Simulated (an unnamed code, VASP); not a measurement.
## Two plane-wave programs on Ca

```
Ca
1.0
    -2.64279    2.17665    1.94225
     2.17665   -2.64279    1.94225
     4.97895    4.97895   -2.79599
Ca
2
Direct
  0.95796 0.04204 0.00000
  0.79204 0.20796 0.50000
```

Alike in both runs: task single point; functional r2SCAN; k mesh 12 × 12 × 6; occupations fermi-dirac, width 0.1 eV; no spin polarisation.

|  | VASP | unnamed code |
| --- | --- | --- |
| version | VASP 6.6.1 | unnamed code |
| potentials or method | VASP PAW PBE potentials, release 64 (Ca_sv) | plane waves (500 eV) with PAW, scalar-relativistic |
| plane-wave cutoff (eV) | 520 | 500 |
| valence electrons in the cell | 20 | 20 |

```tsv
	VASP	unnamed code	unnamed code less VASP
pressure (GPa)	0.0	0.0	-0.04
```

VASP's potentials were made for PBE, not for r2SCAN.

Time and hardware:

|  | VASP | unnamed code |
| --- | --- | --- |
| wall time | not given | 62 s |
| run on | 1 core | 1 thread |
| processor | Intel Xeon 6975P-C (Granite Rapids) | Intel Xeon Platinum 8259CL (Skylake/Cascade Lake) |
| launch command | `mpirun -np 1 vasp_std > vasp.out` | `dft run input.yaml --threads 1 --pin off --max-ram 3584MiB --backend cpu --events-out ev --progress --plain --runs-dir out` |

Each time is that of a single run on a host shared with other jobs, which can slow it. A time includes anything else that the run computed. The unnamed code was a development build. These times show the scale of the cost.
